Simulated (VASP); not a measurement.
Set up this calculation in VASP 6.6.1, as the native input.

| Quantity | Value |
| --- | --- |
| Task | G0W0 quasiparticle levels |
| Functional | r2SCAN |
| Potentials or basis | VASP PAW PBE potentials, release 64 (Cs_sv_GW, H_GW) |
| Cutoff | 500 eV |
| k mesh | 4 × 4 × 4 |
| Occupations | gaussian, width 0.01 eV |
| Spin | no spin polarisation |
| Dipole correction | no |
| GW scheme | G0W0 |
| GW iterations | 1 |
| Cutoff of the response function | 140 |
| Frequency points | 96 |
| Empty bands | 244 |
| Further INCAR settings | ALGO = EVGW0; EDIFF = 1e-08; NBANDS = 249 |

Crystal: CsH.

```xyz
2
Lattice="0.0000 3.1892 3.1892 3.1892 0.0000 3.1892 3.1892 3.1892 0.0000" Properties=species:S:1:pos:R:3 pbc="T T T"
Cs    0.0000    0.0000    0.0000
H     3.1892    3.1892    3.1892
```

The input as run:

POSCAR

```
CsH
1.0
    0.0000000000      3.1892011639      3.1892011639
    3.1892011639      0.0000000000      3.1892011639
    3.1892011639      3.1892011639      0.0000000000
Cs H
1 1
Direct
    0.0000000000      0.0000000000      0.0000000000
    0.5000000000      0.5000000000      0.5000000000
```

INCAR.step1

```
ALGO = Normal
EDIFF = 1E-8
ENCUT = 500
ISMEAR = 0
LASPH = True
LCHARG = False
LMIXTAU = True
LREAL = False
LWAVE = True
METAGGA = R2SCAN
NELM = 100
PREC = Accurate
SIGMA = 0.01
```

INCAR.step2

```
ALGO = Exact
EDIFF = 1E-8
ENCUT = 500
ISMEAR = 0
ISTART = 1
LASPH = True
LCHARG = False
LMIXTAU = True
LOPTICS = True
LREAL = False
LWAVE = True
METAGGA = R2SCAN
NBANDS = 249
NELM = 1
PREC = Accurate
SIGMA = 0.01
```

INCAR.step3

```
ALGO = EVGW0
EDIFF = 1E-8
ENCUT = 500
ENCUTGW = 140.0
ISMEAR = 0
ISTART = 1
LASPH = True
LCHARG = False
LMIXTAU = True
LREAL = False
LWAVE = False
METAGGA = R2SCAN
NBANDS = 249
NBANDSGW = 13
NELMGW = 1
NOMEGA = 96
OMEGAMAX = 20
PREC = Accurate
PRECFOCK = Fast
SIGMA = 0.01
```

KPOINTS

```
k-points
0
Gamma
  4 4 4
```

Potentials or basis: VASP PAW PBE potentials, release 64 (Cs_sv_GW, H_GW).

The run is started by

```sh
$ cat potpaw_PBE.64/Cs_sv_GW/POTCAR potpaw_PBE.64/H_GW/POTCAR > POTCAR
$ cp INCAR.step1 INCAR
$ mpirun -np 1 vasp_std > vasp.out
$ cp INCAR.step2 INCAR
$ mpirun -np 1 vasp_std > vasp.out
$ cp INCAR.step3 INCAR
$ mpirun -np 1 vasp_std > vasp.out
```

It gave:

```yaml
Quasiparticle_gap: 4.54 eV
Least_direct_quasiparticle_gap: 4.54 eV
Band_gap_of_the_starting_levels_on_the_mesh: 2.68 eV
Least_direct_gap_of_the_starting_levels_on_the_mesh: 2.68 eV
```

Caveat: the k points lie up to 0.43 Å⁻¹ apart; bands, screening cutoff and mesh are small and nothing is extrapolated, so the quasiparticle values aren't converged; spin-orbit coupling is left out, which moves the levels of the heavy elements.

Wall time 6.4 min on 1 thread of AMD EPYC 9R45 96-Core Processor (Zen 5) (shared host), peak memory 0.81 GiB.
